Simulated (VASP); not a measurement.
# TiH5 (I4/mmm) in VASP: single point with PBE

Aim: the single point of TiH5 with PBE.

All numbers are computed with VASP 6.6.1; they aren't measurements. Logs are shortened: lines on timing, memory, paths and dates and some standing lists are left out, and cuts for length are marked.

**1. The cell of the first run**

Symmetry: I4/mmm, No. 139, tetragonal system. Conventional cell: a = 3.601 Å, b = 3.601 Å, c = 5.299 Å, α = 90.00°, β = 90.00°, γ = 90.00°. Ti (site symmetry 4/mmm) has 10 H at 1.75 to 2.24 Å within 2.3 Å. H (site symmetry 4mm) has 1 H at 0.90 Å within 1.2 Å. H (site symmetry -4m2) has 14 H at 1.85 to 2.65 Å and 4 Ti at 2.24 Å within 2.7 Å. Within 1.2 Å of H (site symmetry 4/mmm) lie 2 H at 0.90 Å.

The cell was generated, and may not be a known phase.

**2. Single point, PBE, collinear spin**

The input, INCAR:

```
ALGO = Normal
EDIFF = 1E-6
ENCUT = 500
GGA = PE
GGA_COMPAT = F
ISIF = 2
ISMEAR = 0
ISPIN = 2
LASPH = T
LCHARG = F
LMAXMIX = 4
LORBIT = 11
LREAL = F
LWAVE = F
MAGMOM = 1 0 0 0 0 0
NBANDS = 22
NELM = 200
PREC = Accurate
SIGMA = 0.1
```

The input, KPOINTS:

```
k-points
0
Gamma
  6 6 6
```

The input, POSCAR:

```
TiH5
1.0
   -1.8003970648      1.8003970648      2.6497438993
    1.8003970648     -1.8003970648      2.6497438993
    1.8003970648      1.8003970648     -2.6497438993
Ti H
1 5
Direct
    0.0000000000      0.0000000000      0.0000000000
    0.3308141253      0.3308141253      0.0000000000
    0.6691858747      0.6691858747      0.0000000000
    0.7500000000      0.2500000000      0.5000000000
    0.2500000000      0.7500000000      0.5000000000
    0.5000000000      0.5000000000      0.0000000000
```

Potentials or basis: VASP PAW PBE potentials, release 64 (Ti_sv, H).

Launch:

```
cat potpaw_PBE.64/Ti_sv/POTCAR potpaw_PBE.64/H/POTCAR > POTCAR
mpirun -np 1 vasp_std > vasp.out
```

OUTCAR:

```text
EDIFF = 1E-6
   ENCUT = 500
   GGA = PE
   ISIF = 2
   ISMEAR = 0
   ISPIN = 2
   LASPH = T
   LORBIT = 11
   LREAL = F
   NELM = 200
   PREC = Accurate

 ion  position               nearest neighbor table
   1  0.000  0.000  0.000-   2 1.75   3 1.75
   2  0.331  0.331  0.000-   1 1.75
   3  0.669  0.669  0.000-   1 1.75
   4  0.750  0.250  0.500-
   5  0.250  0.750  0.500-
   6  0.500  0.500  0.000-

  LATTYP: Found a body centered tetragonal cell.
 ALAT       =     3.6007941296
 C/A-ratio  =     1.4717552873

  Lattice vectors:

 A1 = (  -1.8003970648,   1.8003970648,   2.6497438993)
 A2 = (   1.8003970648,  -1.8003970648,   2.6497438993)
 A3 = (   1.8003970648,   1.8003970648,  -2.6497438993)

Analysis of symmetry for initial positions (statically):
=====================================================================
 Subroutine PRICEL returns:
 Original cell was already a primitive cell.

 Routine SETGRP: Setting up the symmetry group for a
 body centered tetragonal supercell.

 Subroutine GETGRP returns: Found 16 space group operations
 (whereof 16 operations were pure point group operations)
 out of a pool of 16 trial point group operations.

The static configuration has the point symmetry D_4h.

Analysis of symmetry for dynamics (positions and initial velocities):
=====================================================================
 Subroutine PRICEL returns:
 Original cell was already a primitive cell.

 Routine SETGRP: Setting up the symmetry group for a
 body centered tetragonal supercell.

 Subroutine GETGRP returns: Found 16 space group operations
 (whereof 16 operations were pure point group operations)
 out of a pool of 16 trial point group operations.

The dynamic configuration has the point symmetry D_4h.

Analysis of structural, dynamic, and magnetic symmetry:
=====================================================================
 Subroutine PRICEL returns:
 Original cell was already a primitive cell.

 Routine SETGRP: Setting up the symmetry group for a
 body centered tetragonal supercell.

 Subroutine GETGRP returns: Found 16 space group operations
 (whereof 16 operations were pure point group operations)
 out of a pool of 16 trial point group operations.

The overall configuration has the point symmetry D_4h.

 Subroutine INISYM returns: Found 16 space group operations
 (whereof 16 operations are pure point group operations),
 and found     1 'primitive' translations

----------------------------------------------------------------------------------------

                                     Primitive cell

  volume of cell :      34.3558

  direct lattice vectors                    reciprocal lattice vectors
    -1.800397065  1.800397065  2.649743899     0.000000000  0.277716516  0.188697481
     1.800397065 -1.800397065  2.649743899     0.277716516  0.000000000  0.188697481
     1.800397065  1.800397065 -2.649743899     0.277716516  0.277716516  0.000000000

  length of vectors
     3.674779165  3.674779165  3.674779165     0.335757655  0.335757655  0.392750463

  position of ions in fractional coordinates (direct lattice)
     0.000000000  0.000000000  0.000000000
     0.330814125  0.330814125  0.000000000
     0.669185875  0.669185875  0.000000000
     0.750000000  0.250000000  0.500000000
     0.250000000  0.750000000  0.500000000
     0.500000000  0.500000000  0.000000000

  ion indices of the primitive-cell ions
   primitive index   ion index
                 1           1
                 2           2
                 3           3
                 4           4
                 5           5
                 6           6

----------------------------------------------------------------------------------------

 KPOINTS: k-points

Automatic generation of k-mesh.
 Grid dimensions read from file:
 generate k-points for:    6    6    6

 Generating k-lattice:

  Cartesian coordinates                     Fractional coordinates (reciprocal lattice)
     0.000000000  0.046286086  0.031449580     0.166666667  0.000000000  0.000000000
     0.046286086  0.000000000  0.031449580     0.000000000  0.166666667  0.000000000
     0.046286086  0.046286086  0.000000000     0.000000000  0.000000000  0.166666667

  Length of vectors
     0.055959609  0.055959609  0.065458411

  Shift w.r.t. Gamma in fractional coordinates (k-lattice)
     0.000000000  0.000000000  0.000000000

 Subroutine IBZKPT returns following result:
 ===========================================

 Found     30 irreducible k-points:

 Following reciprocal coordinates:
            Coordinates               Weight
  0.000000  0.000000  0.000000      1.000000
  0.166667 -0.000000  0.000000      8.000000
  0.333333  0.000000 -0.000000      8.000000
  0.500000  0.000000  0.000000      4.000000
  0.166667  0.166667  0.000000      8.000000
  0.333333  0.166667 -0.000000     16.000000
[... 16 lines left out ...]
 -0.333333 -0.333333  0.166667      8.000000
 -0.166667 -0.333333  0.166667      8.000000
 [... further k-points ...]
   k-points           NKPTS =     30   k-points in BZ     NKDIM =     30   number of bands    NBANDS=     22
   number of dos      NEDOS =    301   number of ions     NIONS =      6
   total plane-waves  NPLWV =  21952
   dimension x,y,z NGX =    28 NGY =   28 NGZ =   28
   dimension x,y,z NGXF=    56 NGYF=   56 NGZF=   56
   ions per type =               1   5
   NGX,Y,Z   is equivalent  to a cutoff of  12.67, 12.67, 12.67 a.u.
   NGXF,Y,Z  is equivalent  to a cutoff of  25.33, 25.33, 25.33 a.u.
 SYSTEM =  unknown system
   PREC   = accura    normal or accurate (medium, high low for compatibility)
   ISTART =      0    job   : 0-new  1-cont  2-samecut
   ICHARG =      2    charge: 1-file 2-atom 10-const
   ISPIN  =      2    spin polarized calculation?
   LNONCOLLINEAR =      F non collinear calculations
   LSORBIT =      F    spin-orbit coupling
   LASPH  =      T    aspherical Exc in radial PAW
   ENCUT  =  500.0 eV  36.75 Ry    6.06 a.u.   6.70  6.70  6.70*2*pi/ulx,y,z
   NELM   =    200;   NELMIN=  2; NELMDL= -5     # of ELM steps
   EDIFF  = 0.1E-05   stopping-criterion for ELM
   LREAL  =      F    real-space projection
   EDIFFG = 0.1E-04   stopping-criterion for IOM
   NSW    =      0    number of steps for IOM
   IBRION =     -1    ionic relax: 0-MD 1-quasi-New 2-CG
   NFREE  =      0    steps in history (QN), initial steepest desc. (CG)
   ISIF   =      2    stress and relaxation
   ISYM   =      2    0-nonsym 1-usesym 2-fastsym
   POTIM  = 0.5000    time-step for ionic-motion
   TEBEG  =    0.0;   TEEND  =   0.0 temperature during run
   PSTRESS=    0.0 pullay stress
   NELECT =      17.0000    total number of electrons
   NUPDOWN=      -1.0000    fix difference up-down
   EMIN   =  10.00;   EMAX   =-10.00  energy-range for DOS
   EFERMI =   0.00;   METHOD = LEGACY
   ISMEAR =     0;   SIGMA  =   0.10  broadening in eV -4-tet -1-fermi 0-gaus
   EFERMI_NEDOS =   21; number of points for ismear=-14 and -15
   IALGO  =     38    algorithm
   IMIX   =      4    mixing-type and parameters
     AMIX     =   0.40;   BMIX     =  1.00
     AMIX_MAG =   1.60;   BMIX_MAG =  1.00
  volume/ion in A,a.u.               =       5.73        38.64
  Fermi-wavevector in a.u.,A,eV,Ry     =   1.294864  2.446939 22.812534  1.676674
  Thomas-Fermi vector in A             =   2.426420
   LORBIT       =     11    0 simple, 1 ext, 2 COOP (PROOUT), +10 PAW based schemes
   GGA     = PE    functional components
   LHFCALC =     F    Hartree Fock is set to
   AEXX    =    0.0000 exact exchange contribution
   IVDW    =     0    specifies the selected vdW correction
   LEPSILON=     F    determine dielectric tensor
   LRPA    =     F    only Hartree local field effects (RPA)
 spin polarized calculation
 Gauss-broadening in eV      SIGMA  =   0.10
  energy-cutoff  :      500.00
  volume of cell :       34.36
 maximum number of plane-waves:       901
   NGX = 13   NGY = 13   NGZ = 13

 number of electron      16.9999997 magnetization       0.4444893

 Free energy of the ion-electron system (eV)
  ---------------------------------------------------
  ext. energy  EPLUGINS =         0.00000000
  ---------------------------------------------------
  free energy    TOTEN  =       -21.78256998 eV

  energy without entropy =      -21.77330439  energy(sigma->0) =      -21.77793719

 E-fermi :   5.8538     XC(G=0): -10.7175

 val. band max:        5.8320045040   @ k =   0.5000   0.5000  -0.0000
 cond. band min:       5.8751408816   @ k =   0.1667  -0.0000   0.0000
 fundamental gap:      0.0431363777
 Fermi energy:         5.8537842368

 spin component 1

 k-point     1 :       0.0000    0.0000    0.0000
  band No.  band energies     occupation
      1     -52.1118      1.00000
      2     -28.4339      1.00000
      3     -28.4339      1.00000
      4     -28.2297      1.00000
      5      -7.2561      1.00000
      6       3.7051      1.00000
[... 541 lines left out ...]
     19      19.2827      0.00000
     20      21.2725      0.00000

 [... further k-points ...]

 spin component 2

 k-point     1 :       0.0000    0.0000    0.0000
  band No.  band energies     occupation
      1     -51.7514      1.00000
      2     -28.0440      1.00000
      3     -27.9852      1.00000
      4     -27.9852      1.00000
      5      -7.1934      1.00000
      6       3.7364      1.00000
[... 541 lines left out ...]
     19      19.3862      0.00000
     20      21.3575      0.00000

 [... further k-points ...]

 [bands above 20 left out]

------------------------ aborting loop because EDIFF is reached ----------------------------------------

  FORCE on cell =-STRESS in cart. coord.  units (eV):
  Direction    XX          YY          ZZ          XY          YZ          ZX
  --------------------------------------------------------------------------------------
  -------------------------------------------------------------------------------------
  Total        0.1762580      0.1762580     -0.2865798      0.0000000      0.0000000      0.0000000
  in kB        8.2197570      8.2197570    -13.3645901      0.0000000      0.0000000      0.0000000
  external PRESSURE =       1.0249746 kB  Pullay stress =       0.0000000 kB

 VOLUME and BASIS-vectors are now :
 -----------------------------------------------------------------------------
  energy-cutoff  :      500.00
  volume of cell :       34.36
      direct lattice vectors                 reciprocal lattice vectors
    -1.800397065  1.800397065  2.649743899     0.000000000  0.277716516  0.188697481
     1.800397065 -1.800397065  2.649743899     0.277716516  0.000000000  0.188697481
     1.800397065  1.800397065 -2.649743899     0.277716516  0.277716516  0.000000000

 POSITION                                       TOTAL-FORCE (eV/Angst)
 -----------------------------------------------------------------------------------
      0.00000      0.00000      0.00000         0.000000      0.000000     -0.000000
      0.00000      0.00000      1.75315        -0.000000     -0.000000      0.032123
      0.00000      0.00000      3.54634        -0.000000     -0.000000     -0.032123
      0.00000      1.80040      1.32487         0.000000      0.000000      0.000000
      1.80040      0.00000      1.32487         0.000000      0.000000     -0.000000
      0.00000      0.00000      2.64974         0.000000      0.000000     -0.000000
 -----------------------------------------------------------------------------------
    total drift:                               -0.000000     -0.000000     -0.000000

  FREE ENERGIE OF THE ION-ELECTRON SYSTEM (eV)
  ---------------------------------------------------
  free  energy   TOTEN  =       -21.7825699826 eV

  energy  without entropy=      -21.7733043898  energy(sigma->0) =      -21.77793719

 total charge

# of ion       s       p       d       tot
------------------------------------------
    1        2.113   6.066   1.986  10.164
    2        0.587   0.030   0.000   0.617
    3        0.587   0.030   0.000   0.617
    4        0.497   0.010   0.000   0.507
    5        0.497   0.010   0.000   0.507
    6        0.574   0.055   0.000   0.630
--------------------------------------------------
tot          4.855   6.201   1.986  13.042

 magnetization (x)

# of ion       s       p       d       tot
------------------------------------------
    1        0.007   0.002   0.357   0.366
    2       -0.004   0.001   0.000  -0.003
    3       -0.004   0.001   0.000  -0.003
    4       -0.006   0.001   0.000  -0.005
    5       -0.006   0.001   0.000  -0.005
    6        0.003   0.001   0.000   0.004
--------------------------------------------------
tot         -0.009   0.006   0.357   0.354
```

It took 96 s on 1 thread of Intel Xeon 8481C, shared host; peak memory 0.19 GiB.

Results:

```
Free energy                                           : -21.7826 eV
Pressure                                              : 0.1 GPa
Largest force                                         : 0.032 eV/Å
Net moment                                            : 0.44 μB per cell
Site moments                                          : Ti +0.37; H -0.00, -0.01, +0.00 (each value once) μB
Valence electrons inside the program's atomic spheres : Ti 10.16; H 0.62, 0.51, 0.63 (each value once)
```

Forces on the atoms (eV/Å):
```
Ti   0.000  0.000  0.000
H    0.000  0.000  0.032
H    0.000  0.000 -0.032
H    0.000  0.000  0.000
H    0.000  0.000  0.000
H    0.000  0.000  0.000
```

Levels at points of the mesh, in eV from the Fermi level:
Spin up:
| k point | band 7 | band 8 | band 9 | band 10 | band 11 | band 12 |
| --- | --- | --- | --- | --- | --- | --- |
| (0.00, 0.00, 0.00) | -1.12 | -0.88 | -0.75 | -0.75 | -0.72 | -0.65 |
| (0.50, 0.00, 0.00) | -3.08 | -2.65 | -0.94 | 0.42 | 0.68 | 1.65 |
| (0.50, 0.50, 0.00) | -5.23 | -3.07 | -0.02 | 0.89 | 0.99 | 1.29 |
| (0.50, 0.50, 0.50) | -4.79 | 0.55 | 0.93 | 0.93 | 1.19 | 1.80 |
Spin down:
```csv
k point,band 6,band 7,band 8,band 9,band 10,band 11
"(0.00, 0.00, 0.00)",-2.12,-1.14,-0.93,-0.55,-0.55,-0.52
"(0.50, 0.00, 0.00)",-7.65,-2.93,-2.66,-0.45,0.64,1.13
"(0.50, 0.50, 0.00)",-5.70,-5.18,-3.06,0.43,1.11,1.20
"(0.50, 0.50, 0.50)",-7.97,-4.74,1.15,1.15,1.35,1.44
```

Caveat: a moment this small can come from the mesh or the smearing.
